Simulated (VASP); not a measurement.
Al2Ru, 3 atoms in the cell. It takes space group I4/mmm (No. 139, tetragonal). Conventional cell: a = 3.099 Å, b = 3.099 Å, c = 8.351 Å, α = 90.00°, β = 90.00°, γ = 90.00°. Within 3.4 Å of Al (site symmetry 4mm) lie 5 Ru at 2.56 to 2.85 Å and 9 Al at 2.66 to 3.10 Å. Within 3.4 Å of Ru (site symmetry 4/mmm) lie 10 Al at 2.56 to 2.85 Å and 4 Ru at 3.10 Å. 

| Property | Result |
| --- | --- |
| Program | VASP 6.6.1 |
| Task | single point |
| Functional | LDA |
| Potentials or basis | VASP PAW LDA potentials, release 64 (Al, Ru_pv) |
| Cutoff | 520 eV |
| k mesh | 20 × 20 × 20 |
| Occupations | gaussian, width 0.15 eV |
| Spin | collinear spin, ferromagnetic start |
| Starting moments | [0.0, 0.0, 0.375] μB |
| Fixed moment | 0.375 μB |
| Dipole correction | no |
| Further INCAR settings | ALGO = Normal; EDIFF = 1e-06; NBANDS = 21 |

Potentials or basis: VASP PAW LDA potentials, release 64 (Al, Ru_pv).

The run is started by

```console
$ cat potpaw_LDA.64/Al/POTCAR potpaw_LDA.64/Ru_pv/POTCAR > POTCAR
$ mpirun -np 4 vasp_std > vasp.out
```

Hardware: 4 MPI ranks on Oxide Virtual Turin-like Processor (shared host).

**Question.** Estimate the wall time of this run.

**Answer.** It took 8.6 min on 4 MPI ranks on Oxide Virtual Turin-like Processor (shared host), peak memory 0.77 GiB a rank. Counts: scf iterations 13, k points 641.
